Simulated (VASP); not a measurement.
# SiNi (Pnma) in VASP: settings compared

SiNi is run at these levels: LDA, PBEsol; tasks: single point.

Everything below comes from runs of VASP 6.6.1. Logs are shortened: lines on timing, memory, paths and dates and some standing lists are left out, and cuts for length are marked.

### Step 1. The cell of the first run

The structure is orthorhombic, space group Pnma (No. 62). The conventional cell has a = 5.138 Å, b = 3.397 Å, c = 5.599 Å, α = 90.00°, β = 90.00°, γ = 90.00°. Si (site symmetry m) has 6 Ni at 2.29 to 2.41 Å and 2 Si at 2.68 Å within 3.0 Å. Ni (site symmetry m) has 6 Si at 2.29 to 2.41 Å and 4 Ni at 2.66 to 2.71 Å within 3.0 Å.

### Step 2. Single point, LDA

Contents of INCAR:

```
PREC     = Accurate       # precision mode
ENCUT    = 600            # plane-wave cutoff, eV
EDIFF    = 1E-6           # SCF threshold, eV
ISMEAR   = 1              # smearing method
SIGMA    = 0.1            # smearing width, eV
LREAL    = F              # projectors in reciprocal space
LASPH    = T              # aspherical terms in the spheres
NELM     = 120            # most SCF steps
ALGO     = Normal         # electronic algorithm
ISIF     = 2              # what is computed and relaxed
LWAVE    = F              # write WAVECAR
LCHARG   = T              # write CHGCAR
LELF     = T              # ELF
LVHAR    = T            
NBANDS   = 70             # bands
GGA_COMPAT= F
```

Contents of KPOINTS:

```
Automatic mesh
0
Gamma
  4 4 4
```

Contents of POSCAR:

```
SiNi
1.0
    0.0000000000      3.3970617449      5.5985038578
    5.1384089436      0.0000000000      5.5985038578
    5.1384089436      3.3970617449      0.0000000000
Si Ni
8 8
Direct
    0.2574661397      0.3283717863      0.4925338603
    0.7574661397      0.8283717863      0.9925338603
    0.2425338603      0.1716282137      0.0074661397
    0.7425338603      0.6716282137      0.5074661397
    0.1716282137      0.7425338603      0.5783717863
    0.6716282137      0.2425338603      0.0783717863
    0.3283717863      0.7574661397      0.9216282137
    0.8283717863      0.2574661397      0.4216282137
    0.2150833354      0.4734900666      0.0349166646
    0.7150833354      0.9734900666      0.5349166646
    0.2849166646      0.0265099334      0.4650833354
    0.7849166646      0.5265099334      0.9650833354
    0.0265099334      0.7849166646      0.2234900666
    0.5265099334      0.2849166646      0.7234900666
    0.4734900666      0.7150833354      0.2765099334
    0.9734900666      0.2150833354      0.7765099334
```

Potentials or basis: VASP PAW LDA potentials, release 64 (Si, Ni).

The run is started by

```console
$ cat potpaw_LDA.64/Si/POTCAR potpaw_LDA.64/Ni/POTCAR > POTCAR
$ mpirun -np 1 vasp_std > vasp.out
```

OUTCAR:

```text
PREC = Accurate
   ENCUT = 600
   EDIFF = 1E-6
   ISMEAR = 1
   LREAL = F
   LASPH = T
   NELM = 120
   ISIF = 2

 ion  position               nearest neighbor table
   1  0.257  0.328  0.493-  11 2.29  13 2.33  14 2.33  16 2.39   9 2.41  10 2.41   3 2.68   4 2.68

   2  0.757  0.828  0.993-  12 2.29  13 2.33  14 2.33  15 2.39   9 2.41  10 2.41   3 2.68   4 2.68

   3  0.243  0.172  0.007-   9 2.29  15 2.33  16 2.33  14 2.39  12 2.41  11 2.41   1 2.68   2 2.68

   4  0.743  0.672  0.507-  10 2.29  15 2.33  16 2.33  13 2.39  12 2.41  11 2.41   1 2.68   2 2.68

   5  0.172  0.743  0.578-  15 2.29  10 2.33   9 2.33  11 2.39  13 2.41  14 2.41   8 2.68   7 2.68

   6  0.672  0.243  0.078-  16 2.29  10 2.33   9 2.33  12 2.39  13 2.41  14 2.41   8 2.68   7 2.68

   7  0.328  0.757  0.922-  13 2.29  12 2.33  11 2.33   9 2.39  15 2.41  16 2.41   6 2.68   5 2.68

   8  0.828  0.257  0.422-  14 2.29  12 2.33  11 2.33  10 2.39  15 2.41  16 2.41   6 2.68   5 2.68

   9  0.215  0.473  0.035-   3 2.29   5 2.33   6 2.33   7 2.39   2 2.41   1 2.41  13 2.66  14 2.66
                            11 2.71  12 2.71
  10  0.715  0.973  0.535-   4 2.29   5 2.33   6 2.33   8 2.39   2 2.41   1 2.41  13 2.66  14 2.66
                            11 2.71  12 2.71
  11  0.285  0.027  0.465-   1 2.29   7 2.33   8 2.33   5 2.39   4 2.41   3 2.41  15 2.66  16 2.66
                             9 2.71  10 2.71
  12  0.785  0.527  0.965-   2 2.29   7 2.33   8 2.33   6 2.39   4 2.41   3 2.41  15 2.66  16 2.66
                             9 2.71  10 2.71
  13  0.027  0.785  0.223-   7 2.29   1 2.33   2 2.33   4 2.39   5 2.41   6 2.41   9 2.66  10 2.66
                            15 2.71  16 2.71
  14  0.527  0.285  0.723-   8 2.29   1 2.33   2 2.33   3 2.39   5 2.41   6 2.41   9 2.66  10 2.66
                            15 2.71  16 2.71
  15  0.473  0.715  0.277-   5 2.29   3 2.33   4 2.33   2 2.39   7 2.41   8 2.41  11 2.66  12 2.66
                            13 2.71  14 2.71
  16  0.973  0.215  0.777-   6 2.29   3 2.33   4 2.33   1 2.39   7 2.41   8 2.41  11 2.66  12 2.66
                            13 2.71  14 2.71

  LATTYP: Found a face centered orthorhombic cell.
 ALAT       =     6.7941234898
 B/A-ratio  =     1.5126039294
 C/A-ratio  =     1.6480430084

  Lattice vectors:

 A1 = (   5.1384089436,   0.0000000000,  -5.5985038578)
 A2 = (   0.0000000000,   3.3970617449,  -5.5985038578)
 A3 = (   5.1384089436,   3.3970617449,   0.0000000000)

Analysis of symmetry for initial positions (statically):
=====================================================================
 Subroutine PRICEL returns following result:

  LATTYP: Found a simple orthorhombic cell.
 ALAT       =     3.3970617449
 B/A-ratio  =     1.5126039294
 C/A-ratio  =     1.6480430084

  Lattice vectors:

 A1 = (  -0.0000000000,  -3.3970617449,  -0.0000000000)
 A2 = (   5.1384089436,   0.0000000000,  -0.0000000000)
 A3 = (   0.0000000000,   0.0000000000,   5.5985038578)

   2 primitive cells build up your supercell.

 Routine SETGRP: Setting up the symmetry group for a
 face centered orthorhombic supercell.

 Subroutine GETGRP returns: Found  8 space group operations
 (whereof  2 operations were pure point group operations)
 out of a pool of  8 trial point group operations.

The static configuration has the point symmetry S_2 .
 The point group associated with its full space group is D_2h.

Analysis of symmetry for dynamics (positions and initial velocities):
=====================================================================
 Subroutine PRICEL returns following result:

  LATTYP: Found a simple orthorhombic cell.
 ALAT       =     3.3970617449
 B/A-ratio  =     1.5126039294
 C/A-ratio  =     1.6480430084

  Lattice vectors:

 A1 = (  -0.0000000000,  -3.3970617449,  -0.0000000000)
 A2 = (   5.1384089436,   0.0000000000,  -0.0000000000)
 A3 = (   0.0000000000,   0.0000000000,   5.5985038578)

   2 primitive cells build up your supercell.

 Routine SETGRP: Setting up the symmetry group for a
 face centered orthorhombic supercell.

 Subroutine GETGRP returns: Found  8 space group operations
 (whereof  2 operations were pure point group operations)
 out of a pool of  8 trial point group operations.

The dynamic configuration has the point symmetry S_2 .
 The point group associated with its full space group is D_2h.

 Subroutine INISYM returns: Found  8 space group operations
 (whereof  2 operations are pure point group operations),
 and found     2 'primitive' translations

----------------------------------------------------------------------------------------

                                     Primitive cell

  volume of cell :      97.7246

  direct lattice vectors                    reciprocal lattice vectors
    -0.000000000 -3.397061745 -0.000000000     0.000000000 -0.294372041  0.000000000
     5.138408944  0.000000000 -0.000000000     0.194612770 -0.000000000 -0.000000000
     0.000000000  0.000000000  5.598503858     0.000000000 -0.000000000  0.178619150

  length of vectors
     3.397061745  5.138408944  5.598503858     0.294372041  0.194612770  0.178619150

  position of ions in fractional coordinates (direct lattice)
     0.250000000  0.820905647  0.585837926
     0.750000000  0.179094353  0.414162074
     0.250000000  0.320905647  0.914162074
     0.750000000  0.679094353  0.085837926
     0.750000000  0.508406731  0.688573402
     0.250000000  0.491593269  0.311426598
     0.750000000  0.008406731  0.811426598
     0.250000000  0.991593269  0.188573402

  ion indices of the primitive-cell ions
   primitive index   ion index
                 1           1
                 2           3
                 3           5
                 4           8
                 5           9
                 6          11
                 7          14
                 8          16

----------------------------------------------------------------------------------------

 KPOINTS: Automatic mesh

Automatic generation of k-mesh.
 Grid dimensions read from file:
 generate k-points for:    4    4    4

 Generating k-lattice:

  Cartesian coordinates                     Fractional coordinates (reciprocal lattice)
    -0.024326596  0.036796505  0.022327394     0.250000000  0.000000000 -0.000000000
     0.024326596 -0.036796505  0.022327394     0.000000000  0.250000000  0.000000000
     0.024326596  0.036796505 -0.022327394    -0.000000000  0.000000000  0.250000000

  Length of vectors
     0.049439646  0.049439646  0.049439646

  Shift w.r.t. Gamma in fractional coordinates (k-lattice)
     0.000000000  0.000000000  0.000000000

 Subroutine IBZKPT returns following result:
 ===========================================

 Found     18 irreducible k-points:

 Following reciprocal coordinates:
            Coordinates               Weight
  0.000000  0.000000  0.000000      1.000000
  0.250000 -0.000000  0.000000      8.000000
  0.500000 -0.000000  0.000000      4.000000
  0.250000  0.250000  0.000000      2.000000
  0.500000  0.250000 -0.000000      8.000000
 -0.250000  0.250000  0.000000      4.000000
[... 10 lines left out ...]
 -0.250000  0.250000  0.500000      2.000000
  0.000000  0.500000  0.500000      1.000000
   k-points           NKPTS =     18   k-points in BZ     NKDIM =     18   number of bands    NBANDS=     70
   number of dos      NEDOS =    301   number of ions     NIONS =     16
   total plane-waves  NPLWV = 172800
   dimension x,y,z NGX =    54 NGY =   64 NGZ =   50
   dimension x,y,z NGXF=   108 NGYF=  128 NGZF=  100
   ions per type =               8   8
   NGX,Y,Z   is equivalent  to a cutoff of  13.71, 14.00, 13.49 a.u.
   NGXF,Y,Z  is equivalent  to a cutoff of  27.42, 28.00, 26.99 a.u.
 SYSTEM =  unknown system
   PREC   = accura    normal or accurate (medium, high low for compatibility)
   ISTART =      0    job   : 0-new  1-cont  2-samecut
   ICHARG =      2    charge: 1-file 2-atom 10-const
   ISPIN  =      1    spin polarized calculation?
   LNONCOLLINEAR =      F non collinear calculations
   LSORBIT =      F    spin-orbit coupling
   LASPH  =      T    aspherical Exc in radial PAW
   ENCUT  =  600.0 eV  44.10 Ry    6.64 a.u.  13.08 15.18 12.30*2*pi/ulx,y,z
   NELM   =    120;   NELMIN=  2; NELMDL= -5     # of ELM steps
   EDIFF  = 0.1E-05   stopping-criterion for ELM
   LREAL  =      F    real-space projection
   EDIFFG = 0.1E-04   stopping-criterion for IOM
   NSW    =      0    number of steps for IOM
   IBRION =     -1    ionic relax: 0-MD 1-quasi-New 2-CG
   NFREE  =      0    steps in history (QN), initial steepest desc. (CG)
   ISIF   =      2    stress and relaxation
   ISYM   =      2    0-nonsym 1-usesym 2-fastsym
   POTIM  = 0.5000    time-step for ionic-motion
   TEBEG  =    0.0;   TEEND  =   0.0 temperature during run
   PSTRESS=    0.0 pullay stress
   NELECT =     112.0000    total number of electrons
   NUPDOWN=      -1.0000    fix difference up-down
   EMIN   =  10.00;   EMAX   =-10.00  energy-range for DOS
   EFERMI =   0.00;   METHOD = LEGACY
   ISMEAR =     1;   SIGMA  =   0.10  broadening in eV -4-tet -1-fermi 0-gaus
   EFERMI_NEDOS =   21; number of points for ismear=-14 and -15
   IALGO  =     38    algorithm
   IMIX   =      4    mixing-type and parameters
     AMIX     =   0.40;   BMIX     =  1.00
     AMIX_MAG =   1.60;   BMIX_MAG =  1.00
  volume/ion in A,a.u.               =      12.22        82.43
  Fermi-wavevector in a.u.,A,eV,Ry     =   1.359783  2.569617 25.157291  1.849009
  Thomas-Fermi vector in A             =   2.486501
   LORBIT       =      0    0 simple, 1 ext, 2 COOP (PROOUT), +10 PAW based schemes
   GGA     = CA    functional components
   LHFCALC =     F    Hartree Fock is set to
   AEXX    =    0.0000 exact exchange contribution
   IVDW    =     0    specifies the selected vdW correction
   LEPSILON=     F    determine dielectric tensor
   LRPA    =     F    only Hartree local field effects (RPA)
 non-spin polarized calculation
 Methfessel and Paxton  Order N= 1 SIGMA  =   0.10
  energy-cutoff  :      600.00
  volume of cell :      195.45
 maximum number of plane-waves:      6554
 NGX is ok and might be reduce to    54

 number of electron     111.9999998 magnetization

 Free energy of the ion-electron system (eV)
  ---------------------------------------------------
  ext. energy  EPLUGINS =         0.00000000
  ---------------------------------------------------
  free energy    TOTEN  =      -109.76466200 eV

  energy without entropy =     -109.76391701  energy(sigma->0) =     -109.76441367

 E-fermi :  10.1948     XC(G=0): -12.3661

 val. band max:       10.1947899427   @ k =   0.5000  -0.0000   0.0000
 cond. band min:      10.2709612498   @ k =  -0.2500   0.0000   0.2500
 fundamental gap:      0.0761713071
 Fermi energy:        10.1948497476

 k-point     1 :       0.0000    0.0000    0.0000
  band No.  band energies     occupation
      1      -2.7003      2.00000
      2       0.6868      2.00000
      3       1.6196      2.00000
      4       1.6196      2.00000
      5       1.6196      2.00000
      6       1.6196      2.00000
[... 60 lines left out ...]
     67      13.6546      0.00000
     68      13.8599      0.00000
[... 1205 lines left out ...]
     67      14.4459      0.00000
     68      14.4459      0.00000
 [bands above 68 left out]

------------------------ aborting loop because EDIFF is reached ----------------------------------------

  FORCE on cell =-STRESS in cart. coord.  units (eV):
  Direction    XX          YY          ZZ          XY          YZ          ZX
  --------------------------------------------------------------------------------------
  -------------------------------------------------------------------------------------
  Total      -12.4373690    -12.8613222    -12.3969986     -0.0000000      0.0000000      0.0000000
  in kB     -101.9541758   -105.4294933   -101.6232437     -0.0000000      0.0000000      0.0000000
  external PRESSURE =    -103.0023042 kB  Pullay stress =       0.0000000 kB

 VOLUME and BASIS-vectors are now :
 -----------------------------------------------------------------------------
  energy-cutoff  :      600.00
  volume of cell :      195.45
      direct lattice vectors                 reciprocal lattice vectors
     0.000000000  3.397061745  5.598503858    -0.097306385  0.147186021  0.089309575
     5.138408944  0.000000000  5.598503858     0.097306385 -0.147186021  0.089309575
     5.138408944  3.397061745  0.000000000     0.097306385  0.147186021 -0.089309575

 POSITION                                       TOTAL-FORCE (eV/Angst)
 -----------------------------------------------------------------------------------
      4.21815      2.54780      3.27982        -0.143020      0.000000     -0.002939
      9.35656      5.94486      8.87832        -0.143020      0.000000     -0.002939
      0.92026      0.84927      2.31869         0.143020      0.000000      0.002939
      6.05867      4.24633      7.91719         0.143020      0.000000      0.002939
      6.78735      2.54780      5.11794        -0.143020      0.000000      0.002939
      1.64894      2.54780      5.11794        -0.143020      0.000000      0.002939
[... 8 lines left out ...]
      5.09521      2.54780      6.65423         0.047775      0.000000      0.070219
      5.09521      5.94486      6.65423         0.047775      0.000000      0.070219
 -----------------------------------------------------------------------------------
    total drift:                                0.000000      0.000000      0.000000

  FREE ENERGIE OF THE ION-ELECTRON SYSTEM (eV)
  ---------------------------------------------------
  free  energy   TOTEN  =      -109.7646619957 eV

  energy  without entropy=     -109.7639170105  energy(sigma->0) =     -109.76441367
```

Wall time 12 min (1 thread of Oxide Virtual Turin-like, shared host); peak memory 0.41 GiB.

Results:

```
Free energy            : -109.7647 eV
Pressure               : -10.3 GPa
Largest force          : 0.143 eV/Å
Band gap on the k mesh : zero (bands 56 and 57 overlap by 0.45 eV)
```

Forces in eV/Å, atoms in the order of the input:
```
Si  -0.143  0.000 -0.003
Si  -0.143  0.000 -0.003
Si   0.143  0.000  0.003
Si   0.143  0.000  0.003
Si  -0.143  0.000  0.003
Si  -0.143  0.000  0.003
Si   0.143  0.000 -0.003
Si   0.143  0.000 -0.003
Ni  -0.048  0.000  0.070
Ni  -0.048  0.000  0.070
Ni   0.048  0.000 -0.070
Ni   0.048  0.000 -0.070
Ni  -0.048  0.000 -0.070
Ni  -0.048  0.000 -0.070
Ni   0.048  0.000  0.070
Ni   0.048  0.000  0.070
```

Stress tensor (GPa, compression positive):
```
-10.20   0.00   0.00
  0.00 -10.54   0.00
  0.00   0.00 -10.16
```

Caveat: the cell stands under tension. Spin polarisation is off, so any magnetic state and its effect on volume and gap are missing.

(Continued in part 2 of 2.)

The gap in the log of VASP goes by the Fermi energy; the results here count the filled bands.